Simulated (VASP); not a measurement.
# MnS in VASP: a series of runs

Runs on MnS. Level: PBE+U. Tasks: single point.

Everything below comes from runs of VASP 6.6.1. Logs are shortened: lines on timing, memory, paths and dates and some standing lists are left out, and cuts for length are marked.

### Step 1. The cell of the first run

Symmetry: Fm-3m, No. 225, cubic system. The conventional cell has a = 5.309 Å, b = 5.309 Å, c = 5.309 Å, α = 90.00°, β = 90.00°, γ = 90.00°. Mn (site symmetry m-3m) has 6 S at 2.65 Å within 3.5 Å. Within 3.5 Å of S (site symmetry m-3m) lie 6 Mn at 2.65 Å.

### Step 2. Single point, PBE+U, collinear spin, antiferromagnetic start

Contents of INCAR:

```
PREC = Accurate
ENCUT = 520
EDIFF = 1E-6
ISMEAR = 0
SIGMA = 0.05
LREAL = F
LASPH = T
NELM = 150
ALGO = Normal
ISIF = 2
LWAVE = F
LCHARG = T
ISPIN = 2
MAGMOM = 5 -5 0 0
LORBIT = 11
LMAXMIX = 4
LDAU = T
LDAUTYPE = 2
LDAUL = 2 -1
LDAUU = 3.9 0
LDAUJ = 0 0
LDAUPRINT = 1
GGA = PE
LELF = T
LVHAR = T
NBANDS = 31
```

Contents of KPOINTS:

```
regular mesh
0
Gamma
  4 4 3
```

Contents of POSCAR:

```
MnS
1.0
    0.0000000000      2.6543123056     -2.6543123056
    0.0000000000      2.6543123056      2.6543123056
    5.3086246112      0.0000000000      0.0000000000
Mn S
2 2
Direct
    0.0000000000      0.0000000000      0.0000000000
    0.5000000000      0.5000000000      0.5000000000
    0.0000000000      1.0000000000      0.5000000000
    0.5000000000      1.5000000000      1.0000000000
```

Potentials or basis: VASP PAW PBE potentials, release 64 (Mn_pv, S).

Run with:

```
$ cat potpaw_PBE.64/Mn_pv/POTCAR potpaw_PBE.64/S/POTCAR > POTCAR
$ mpirun -np 1 vasp_std > vasp.out
```

OUTCAR:

```text
PREC = Accurate
   ENCUT = 520
   EDIFF = 1E-6
   ISMEAR = 0
   LREAL = F
   LASPH = T
   NELM = 150
   ISIF = 2
   ISPIN = 2
   LORBIT = 11
   GGA = PE

 ion  position               nearest neighbor table
   1  0.000  0.000  0.000-   3 2.65   4 2.65   3 2.65   4 2.65   4 2.65   4 2.65
   2  0.500  0.500  0.500-   3 2.65   4 2.65   4 2.65   3 2.65   3 2.65   3 2.65
   3  0.000  0.000  0.500-   1 2.65   2 2.65   1 2.65   2 2.65   2 2.65   2 2.65
   4  0.500  0.500  0.000-   1 2.65   2 2.65   2 2.65   1 2.65   1 2.65   1 2.65

  LATTYP: Found a simple tetragonal cell.
 ALAT       =     3.7537644614
 C/A-ratio  =     1.4142135624

  Lattice vectors:

 A1 = (   0.0000000000,   2.6543123056,  -2.6543123056)
 A2 = (   0.0000000000,   2.6543123056,   2.6543123056)
 A3 = (   5.3086246112,   0.0000000000,   0.0000000000)

Analysis of symmetry for initial positions (statically):
=====================================================================
 Subroutine PRICEL returns following result:

  LATTYP: Found a face centered cubic cell.
 ALAT       =     5.3086246112
[... 12 lines left out ...]
 Subroutine GETGRP returns: Found 16 space group operations
 (whereof 16 operations were pure point group operations)
 out of a pool of 16 trial point group operations.

The static configuration has the point symmetry D_4h.

Analysis of symmetry for dynamics (positions and initial velocities):
=====================================================================
 Subroutine PRICEL returns following result:

  LATTYP: Found a face centered cubic cell.
 ALAT       =     5.3086246112
[... 12 lines left out ...]
 Subroutine GETGRP returns: Found 16 space group operations
 (whereof 16 operations were pure point group operations)
 out of a pool of 16 trial point group operations.

The dynamic configuration has the point symmetry D_4h.

Analysis of structural, dynamic, and magnetic symmetry:
=====================================================================
 Subroutine PRICEL returns following result:

  LATTYP: Found a face centered cubic cell.
 ALAT       =     5.3086246112
[... 12 lines left out ...]
 Subroutine GETGRP returns: Found 16 space group operations
 (whereof 16 operations were pure point group operations)
 out of a pool of 16 trial point group operations.

The overall configuration has the point symmetry D_4h.

 Subroutine INISYM returns: Found 16 space group operations
 (whereof 16 operations are pure point group operations),
 and found     2 'primitive' translations

----------------------------------------------------------------------------------------

                                     Primitive cell

  volume of cell :      37.4012

  direct lattice vectors                    reciprocal lattice vectors
    -2.654312306 -2.654312306  0.000000000    -0.188372709 -0.188372709  0.188372709
    -2.654312306  0.000000000 -2.654312306    -0.188372709  0.188372709 -0.188372709
    -0.000000000 -2.654312306 -2.654312306     0.188372709 -0.188372709 -0.188372709

  length of vectors
     3.753764461  3.753764461  3.753764461     0.326271103  0.326271103  0.326271103

  position of ions in fractional coordinates (direct lattice)
     0.000000000  0.000000000  0.000000000
     0.500000000  0.500000000  0.500000000

  ion indices of the primitive-cell ions
   primitive index   ion index
                 1           1
                 2           3

[... 127 lines left out ...]
  o =  0.0146  v =  0.0000  0.0000  0.0000  0.0000  0.0000  1.0000  0.0000  0.0000  0.0000  0.0000      0.0000  0.0000  0.0000  0.0000  0.0000  0.0000  0.0000  0.0000  0.0000  0.0000
  o =  0.0693  v =  0.0000  0.0000  0.0000  0.0000  0.0000  0.0000 -0.0000  0.5000 -0.0000 -0.8660      0.0000  0.0000  0.0000  0.0000  0.0000  0.0000  0.0000  0.0000  0.0000  0.0000
  o =  0.0728  v =  0.0000  0.0000  0.0000  0.0000  0.0000  0.0000  0.0000 -0.8660  0.0000 -0.5000      0.0000  0.0000  0.0000  0.0000  0.0000  0.0000  0.0000  0.0000  0.0000  0.0000
  o =  0.9331  v =  0.0000  0.0000  0.0000  1.0000  0.0000  0.0000  0.0000  0.0000  0.0000  0.0000      0.0000  0.0000  0.0000  0.0000  0.0000  0.0000  0.0000  0.0000  0.0000  0.0000
  o =  0.9331  v =  1.0000  0.0000  0.0000  0.0000  0.0000  0.0000  0.0000  0.0000  0.0000  0.0000      0.0000  0.0000  0.0000  0.0000  0.0000  0.0000  0.0000  0.0000  0.0000  0.0000
  o =  0.9344  v =  0.0000  1.0000  0.0000 -0.0000  0.0000  0.0000  0.0000  0.0000  0.0000  0.0000      0.0000  0.0000  0.0000  0.0000  0.0000  0.0000  0.0000  0.0000  0.0000  0.0000
  o =  0.9531  v =  0.0000 -0.0000  0.5000 -0.0000 -0.8660  0.0000  0.0000  0.0000  0.0000  0.0000      0.0000  0.0000  0.0000  0.0000  0.0000  0.0000  0.0000  0.0000  0.0000  0.0000
  o =  0.9544  v =  0.0000 -0.0000  0.8660 -0.0000  0.5000  0.0000  0.0000  0.0000  0.0000  0.0000      0.0000  0.0000  0.0000  0.0000  0.0000  0.0000  0.0000  0.0000  0.0000  0.0000

atom =   2  type =  1  l = 2

 onsite density matrix

spin component  1

  0.0146 -0.0000  0.0000  0.0000 -0.0000
 -0.0000  0.0131  0.0000  0.0000 -0.0000
  0.0000  0.0000  0.0719 -0.0000  0.0015
  0.0000  0.0000 -0.0000  0.0146 -0.0000
 -0.0000 -0.0000  0.0015 -0.0000  0.0702

spin component  2

  0.9331 -0.0000 -0.0000 -0.0000  0.0000
 -0.0000  0.9344 -0.0000 -0.0000 -0.0000
 -0.0000 -0.0000  0.9541  0.0000  0.0006
 -0.0000 -0.0000  0.0000  0.9331  0.0000
  0.0000 -0.0000  0.0006  0.0000  0.9534

 occupancies and eigenvectors

  o =  0.0131  v =  0.0000  1.0000 -0.0000 -0.0000  0.0000  0.0000  0.0000  0.0000  0.0000  0.0000      0.0000  0.0000  0.0000  0.0000  0.0000  0.0000  0.0000  0.0000  0.0000  0.0000
  o =  0.0146  v = -0.0055  0.0000  0.0000  1.0000  0.0000  0.0000  0.0000  0.0000  0.0000  0.0000      0.0000  0.0000  0.0000  0.0000  0.0000  0.0000  0.0000  0.0000  0.0000  0.0000
  o =  0.0146  v = -1.0000  0.0000  0.0000 -0.0055 -0.0000  0.0000  0.0000  0.0000  0.0000  0.0000      0.0000  0.0000  0.0000  0.0000  0.0000  0.0000  0.0000  0.0000  0.0000  0.0000
  o =  0.0693  v = -0.0000 -0.0000 -0.5000  0.0000  0.8660  0.0000  0.0000  0.0000  0.0000  0.0000      0.0000  0.0000  0.0000  0.0000  0.0000  0.0000  0.0000  0.0000  0.0000  0.0000
  o =  0.0728  v =  0.0000  0.0000  0.8660 -0.0000  0.5000  0.0000  0.0000  0.0000  0.0000  0.0000      0.0000  0.0000  0.0000  0.0000  0.0000  0.0000  0.0000  0.0000  0.0000  0.0000
  o =  0.9331  v =  0.0000  0.0000  0.0000  0.0000  0.0000  0.0000 -0.0000 -0.0000 -1.0000  0.0000      0.0000  0.0000  0.0000  0.0000  0.0000  0.0000  0.0000  0.0000  0.0000  0.0000
  o =  0.9331  v =  0.0000  0.0000  0.0000  0.0000  0.0000  1.0000  0.0000  0.0000  0.0000  0.0000      0.0000  0.0000  0.0000  0.0000  0.0000  0.0000  0.0000  0.0000  0.0000  0.0000
  o =  0.9344  v =  0.0000  0.0000  0.0000  0.0000  0.0000  0.0000  1.0000  0.0000 -0.0000  0.0000      0.0000  0.0000  0.0000  0.0000  0.0000  0.0000  0.0000  0.0000  0.0000  0.0000
  o =  0.9531  v =  0.0000  0.0000  0.0000  0.0000  0.0000  0.0000 -0.0000  0.5000 -0.0000 -0.8660      0.0000  0.0000  0.0000  0.0000  0.0000  0.0000  0.0000  0.0000  0.0000  0.0000
  o =  0.9544  v =  0.0000  0.0000  0.0000  0.0000  0.0000  0.0000  0.0000 -0.8660  0.0000 -0.5000      0.0000  0.0000  0.0000  0.0000  0.0000  0.0000  0.0000  0.0000  0.0000  0.0000

 number of electron      38.0000063 magnetization      -0.0000000

 Free energy of the ion-electron system (eV)
  ---------------------------------------------------
  ext. energy  EPLUGINS =         0.00000000
  ---------------------------------------------------
  free energy    TOTEN  =       -25.97639793 eV

  energy without entropy =      -25.97639793  energy(sigma->0) =      -25.97639793

 E-fermi :   5.9790     XC(G=0): -10.3271

 val. band max:        5.5678521271   @ k =   0.5000   0.0000   0.0000
 cond. band min:       6.7111389084   @ k =   0.5000   0.5000   0.0000
 fundamental gap:      1.1432867813
 Fermi energy:         5.9790143145

 spin component 1

 k-point     1 :       0.0000    0.0000    0.0000
  band No.  band energies     occupation
      1     -44.9645      1.00000
      2     -44.9576      1.00000
      3     -44.9576      1.00000
      4     -40.0622      1.00000
      5     -40.0545      1.00000
      6     -40.0545      1.00000
[... 397 lines left out ...]
     30      14.5596      0.00000
     31      14.5596      0.00000
 Fermi energy:         5.9790143145

 spin component 2

 k-point     1 :       0.0000    0.0000    0.0000
  band No.  band energies     occupation
      1     -44.9645      1.00000
      2     -44.9576      1.00000
      3     -44.9576      1.00000
      4     -40.0622      1.00000
      5     -40.0545      1.00000
      6     -40.0545      1.00000
[... 397 lines left out ...]
     30      14.5596      0.00000
     31      14.5596      0.00000

------------------------ aborting loop because EDIFF is reached ----------------------------------------

  FORCE on cell =-STRESS in cart. coord.  units (eV):
  Direction    XX          YY          ZZ          XY          YZ          ZX
  --------------------------------------------------------------------------------------
  -------------------------------------------------------------------------------------
  Total       -0.5543197     -0.4146309     -0.4146309      0.0000000      0.0000000      0.0000000
  in kB      -11.8728464     -8.8808830     -8.8808830      0.0000000      0.0000000      0.0000000
  external PRESSURE =      -9.8782041 kB  Pullay stress =       0.0000000 kB

 VOLUME and BASIS-vectors are now :
 -----------------------------------------------------------------------------
  energy-cutoff  :      520.00
  volume of cell :       74.80
      direct lattice vectors                 reciprocal lattice vectors
     0.000000000  2.654312306 -2.654312306     0.000000000  0.188372709 -0.188372709
     0.000000000  2.654312306  2.654312306     0.000000000  0.188372709  0.188372709
     5.308624611  0.000000000  0.000000000     0.188372709  0.000000000  0.000000000

 POSITION                                       TOTAL-FORCE (eV/Angst)
 -----------------------------------------------------------------------------------
      0.00000      0.00000      0.00000        -0.000000     -0.000000      0.000000
      2.65431      2.65431      0.00000         0.000000     -0.000000     -0.000000
      2.65431      0.00000      0.00000        -0.000000      0.000000      0.000000
      0.00000      2.65431      0.00000        -0.000000      0.000000      0.000000
 -----------------------------------------------------------------------------------
    total drift:                                0.000000      0.000000      0.000000

  FREE ENERGIE OF THE ION-ELECTRON SYSTEM (eV)
  ---------------------------------------------------
  free  energy   TOTEN  =       -25.9763979282 eV

  energy  without entropy=      -25.9763979282  energy(sigma->0) =      -25.97639793

 total charge

# of ion       s       p       d       tot
------------------------------------------
    1        0.208   6.153   4.876  11.236
    2        0.208   6.153   4.876  11.236
    3        1.320   2.442   0.000   3.762
    4        1.320   2.442   0.000   3.762
--------------------------------------------------
tot          3.055  17.190   9.752  29.997

 magnetization (x)

# of ion       s       p       d       tot
------------------------------------------
    1        0.040   0.033   4.514   4.588
    2       -0.040  -0.033  -4.514  -4.588
    3       -0.006  -0.021   0.000  -0.027
    4        0.006   0.021   0.000   0.027
--------------------------------------------------
tot          0.000   0.000   0.000   0.000
```

It took 26 s on 1 thread of Intel Xeon 6975P-C (Granite Rapids), shared host; peak memory 0.21 GiB.

What came out:

- Free energy: -25.9764 eV
- Pressure: -1.0 GPa
- Band gap on the k mesh: 1.14 eV
- Net moment: 0.00 μB per cell
- Site moments: Mn +4.59, -4.59; S -0.03, +0.03 μB
- Valence electrons inside the program's atomic spheres: Mn 11.24; S 3.76

Eigenvalues of the final occupation matrices:
```
    site  spin  trace               eigenvalues
site 1 d     1   4.71  0.93 0.93 0.93 0.95 0.95
site 1 d     2   0.18  0.01 0.01 0.01 0.07 0.07
site 2 d     1   0.18  0.01 0.01 0.01 0.07 0.07
site 2 d     2   4.71  0.93 0.93 0.93 0.95 0.95
```

Caveat: the antiferromagnetic order is the one typed at the start, and another may lie lower. A k mesh can miss the band edges.

### Step 3. Single point, PBE+U, collinear spin, antiferromagnetic start (17.63 Å³/atom)

This run uses another cell than the first one, of 17.63 Å³/atom.

Contents of INCAR:

```
SYSTEM = MnS
PREC = Accurate ; ENCUT = 520
EDIFF = 1E-6 ; ISMEAR = 0
SIGMA = 0.05 ; LREAL = .False.
LASPH = .True. ; NELM = 150
ALGO = Normal ; ISIF = 2
LWAVE = .False. ; LCHARG = .False.
ISPIN = 2 ; MAGMOM = 4.85 -4.85 0 0
LORBIT = 11 ; LMAXMIX = 4
LDAU = .True. ; LDAUTYPE = 2
LDAUL = 2 -1 ; LDAUU = 3.9 0
LDAUJ = 0 0 ; LDAUPRINT = 1
GGA = PE ; NBANDS = 31
```

Contents of KPOINTS:

```
regular mesh
0
Gamma
  8 8 8
  0 0 0
```

Contents of POSCAR:

```
MnS
1.0
   -2.5864045817     -2.5864045817      5.1944414333
   -5.1944414333     -2.5864045817      2.5864045817
   -2.5864045817     -5.1944414333      2.5864045817
Mn S
2 2
Direct
    0.0000000000      0.0000000000      0.0000000000
    0.5000000000      0.5000000000      0.5000000000
    1.2499999969     -0.7500000031     -0.7500000031
    1.7500000031     -0.2499999969     -0.2499999969
```

Potentials or basis: VASP PAW PBE potentials, release 64 (Mn_pv, S).

Run with:

```
$ cat potpaw_PBE.64/Mn_pv/POTCAR potpaw_PBE.64/S/POTCAR > POTCAR
$ mpirun -np 1 vasp_std > vasp.out
```

It took 4.3 min on 1 thread of Intel Xeon 6975P-C (Granite Rapids), shared host; peak memory 0.53 GiB.

Results (log left out):

```yaml
Free_energy: -26.0530 eV
Pressure: 2.7 GPa
Band_gap_on_the_k_mesh: 2.27 eV
Net_moment: 0.00 μB per cell
Site_moments: Mn +4.50, -4.50; S +0.00 μB
Valence_electrons_inside_the_program's_atomic_spheres: Mn 11.29; S 3.78
```

Levels at points of the mesh, in eV from the valence-band top:
Spin up:
| k point | band 17 | band 18 | band 19 | band 20 | band 21 | band 22 |
| --- | --- | --- | --- | --- | --- | --- |
| (0.00, 0.00, 0.00) | -0.77 | -0.77 | -0.71 | 3.11 | 3.24 | 3.24 |
| (0.50, 0.00, 0.00) | -2.29 | -1.29 | -0.80 | 2.46 | 3.71 | 3.95 |
| (0.50, 0.50, 0.00) | -2.32 | -0.77 | -0.52 | 2.27 | 2.44 | 4.00 |
| (0.50, 0.50, 0.50) | -1.61 | 0.00 | 0.00 | 2.87 | 3.13 | 3.13 |
Spin down:
```
           k point  band 16  band 17  band 18  band 19  band 20  band 21  band 22  band 23
(0.00, 0.00, 0.00)    -0.91    -0.77    -0.77    -0.71     3.11     3.24     3.24     3.35
(0.50, 0.00, 0.00)    -3.10    -2.29    -1.29    -0.80     2.46     3.71     3.95     4.07
(0.50, 0.50, 0.00)    -2.38    -2.32    -0.77    -0.52     2.27     2.44     4.00     4.00
(0.50, 0.50, 0.50)    -1.61    -1.61     0.00     0.00     2.87     3.13     3.13     3.94
```

Eigenvalues of the final occupation matrices:
| site | spin | trace | eigenvalues |
| --- | --- | --- | --- |
| site 1 d | 1 | 4.70 | 0.93 0.93 0.93 0.95 0.95 |
| site 1 d | 2 | 0.23 | 0.02 0.02 0.02 0.09 0.09 |
| site 2 d | 1 | 0.23 | 0.02 0.02 0.02 0.09 0.09 |
| site 2 d | 2 | 4.70 | 0.93 0.93 0.93 0.95 0.95 |

Caveat: the antiferromagnetic order is the one typed at the start, and another may lie lower.

### Step 4. Single point, PBE+U, collinear spin, antiferromagnetic start (18.00 Å³/atom)

This run uses another cell than the first one, of 18.00 Å³/atom.

Contents of INCAR:

```
  PREC = Accurate
  ENCUT = 520
  EDIFF = 1E-6
  ISMEAR = 0
  SIGMA = 0.05
  LREAL = False
  LASPH = True
  NELM = 150
  ALGO = Normal
  ISIF = 2
  LWAVE = False
  LCHARG = True
  ISPIN = 2
  MAGMOM = 4.88 -4.88 0 0
  LORBIT = 11
  LMAXMIX = 4
  LDAU = True
  LDAUTYPE = 2
  LDAUL = 2 -1
  LDAUU = 3.9 0
  LDAUJ = 0 0
  LDAUPRINT = 1
  GGA = PE
  LELF = True
  LVHAR = True
  NBANDS = 31
```

Contents of KPOINTS:

```
Automatic mesh
0
Gamma
  8 8 8
```

Contents of POSCAR:

```
MnS
1.0
   -2.6042424183     -2.6042424183      5.2302662993
   -5.2302662993     -2.6042424183      2.6042424183
   -2.6042424183     -5.2302662993      2.6042424183
Mn S
2 2
Direct
    0.0000000000      0.0000000000      0.0000000000
    0.5000000000      0.5000000000      0.5000000000
    1.2499999969     -0.7500000031     -0.7500000031
    1.7500000031     -0.2499999969     -0.2499999969
```

Run with:

```
$ cat potpaw_PBE.64/Mn_pv/POTCAR potpaw_PBE.64/S/POTCAR > POTCAR
$ mpirun -np 1 vasp_std > vasp.out
```

Run time: 5.4 min. Hardware: 1 thread of Intel Xeon 6975P-C (Granite Rapids), shared host; peak memory 0.52 GiB.

Results (log left out):

```
Free energy                                           : -26.0707 eV
Pressure                                              : 1.0 GPa
Band gap on the k mesh                                : 2.30 eV
Net moment                                            : 0.00 μB per cell
Site moments                                          : Mn +4.51, -4.51; S +0.00 μB
Valence electrons inside the program's atomic spheres : Mn 11.27; S 3.77
```

Levels at points of the mesh, in eV from the valence-band top:
Spin up:
```
           k point  band 15  band 16  band 17  band 18  band 19  band 20  band 21  band 22  band 23  band 24
(0.00, 0.00, 0.00)    -0.87    -0.87    -0.73    -0.73    -0.67     3.00     3.29     3.29     3.37     3.95
(0.50, 0.00, 0.00)    -3.09    -3.06    -2.20    -1.29    -0.78     2.53     3.74     3.97     4.04     4.18
(0.50, 0.50, 0.00)    -3.37    -2.29    -2.24    -0.74    -0.51     2.30     2.46     4.01     4.02     4.11
(0.50, 0.50, 0.50)    -2.70    -1.53    -1.53     0.00     0.00     2.91     3.18     3.18     3.96     3.96
```
Spin down:
```csv
k point,band 15,band 16,band 17,band 18,band 19,band 20,band 21,band 22,band 23,band 24
"(0.00, 0.00, 0.00)",-0.87,-0.87,-0.73,-0.73,-0.67,3.00,3.29,3.29,3.37,3.95
"(0.50, 0.00, 0.00)",-3.09,-3.06,-2.20,-1.29,-0.78,2.53,3.74,3.97,4.04,4.18
"(0.50, 0.50, 0.00)",-3.37,-2.29,-2.24,-0.74,-0.51,2.30,2.46,4.01,4.02,4.11
"(0.50, 0.50, 0.50)",-2.70,-1.53,-1.53,0.00,0.00,2.91,3.18,3.18,3.96,3.96
```

Eigenvalues of the final occupation matrices:
| site | spin | trace | eigenvalues |
| --- | --- | --- | --- |
| site 1 d | 1 | 4.70 | 0.93 0.93 0.93 0.95 0.95 |
| site 1 d | 2 | 0.22 | 0.02 0.02 0.02 0.09 0.09 |
| site 2 d | 1 | 0.22 | 0.02 0.02 0.02 0.09 0.09 |
| site 2 d | 2 | 4.70 | 0.93 0.93 0.93 0.95 0.95 |

Caveat: the antiferromagnetic order is the one typed at the start, and another may lie lower. A k mesh can miss the band edges.

### Step 5. The runs side by side

```tsv
cell	k mesh	gap on the mesh (eV)	pressure (GPa)	moment (μB)
a = 3.754, b = 3.754, c = 5.309 Å, 4 atoms, atomic positions A	4 × 4 × 3	1.14	-1.0	0.00
a = 6.353 Å, angles 33.7°, 4 atoms, atomic positions B	8 × 8 × 8	2.27	2.7	0.00
a = 6.397 Å, angles 33.7°, 4 atoms, atomic positions B	8 × 8 × 8	2.30	1.0	0.00
```

Alike in all rows: task single point; level PBE+U; potentials or basis VASP PAW PBE potentials, release 64 (Mn_pv, S); spin collinear, antiferromagnetic start; Mn d U = 3.9 eV; cutoff (eV) 520; smearing gaussian 0.05 eV.

Caveats: the antiferromagnetic order is the one typed at the start, and another may lie lower.

Total energies depend on the potentials used, so only differences within one code and one set of settings carry meaning.
